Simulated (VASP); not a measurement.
Input of a VASP 6.6.1 run:

The input INCAR:

```
SYSTEM = MgSe
ALGO = Normal
EDIFF = 1E-6
ENCUT = 600
GGA = PE
GGA_COMPAT = .FALSE.
ISIF = 2
ISMEAR = 0
LASPH = .TRUE.
LCHARG = .TRUE.
LELF = .TRUE.
LREAL = .FALSE.
LVHAR = .TRUE.
LWAVE = .FALSE.
NBANDS = 11
NELM = 120
PREC = Accurate
SIGMA = 0.01
```

The input KPOINTS:

```
k-points
0
G
  8 8 8
  0 0 0
```

File POSCAR:

```
MgSe
1.0
    0.0000000000      2.7362693762      2.7362693762
    2.7362693762      0.0000000000      2.7362693762
    2.7362693762      2.7362693762      0.0000000000
Mg Se
1 1
Direct
    0.0000000000      0.0000000000      0.0000000000
    0.5000000000      0.5000000000      0.5000000000
```

Potentials or basis: VASP PAW PBE potentials, release 64 (Mg, Se).

Launch:

```console
$ cat potpaw_PBE.64/Mg/POTCAR potpaw_PBE.64/Se/POTCAR > POTCAR
$ mpirun -np 1 vasp_std > vasp.out
```

(1) What does it give for the band gap on the k mesh?

(2) Predict the pressure.

Answers

(1) 1.78 eV, indirect (least direct gap 2.52 eV).

(2) 1.1 GPa.

The PBE single point behind this (2 atoms in its input) took 6.5 s (wall time) on one MPI rank of Intel Xeon 6975P-C (Granite Rapids). The host was shared, so the time is rough.
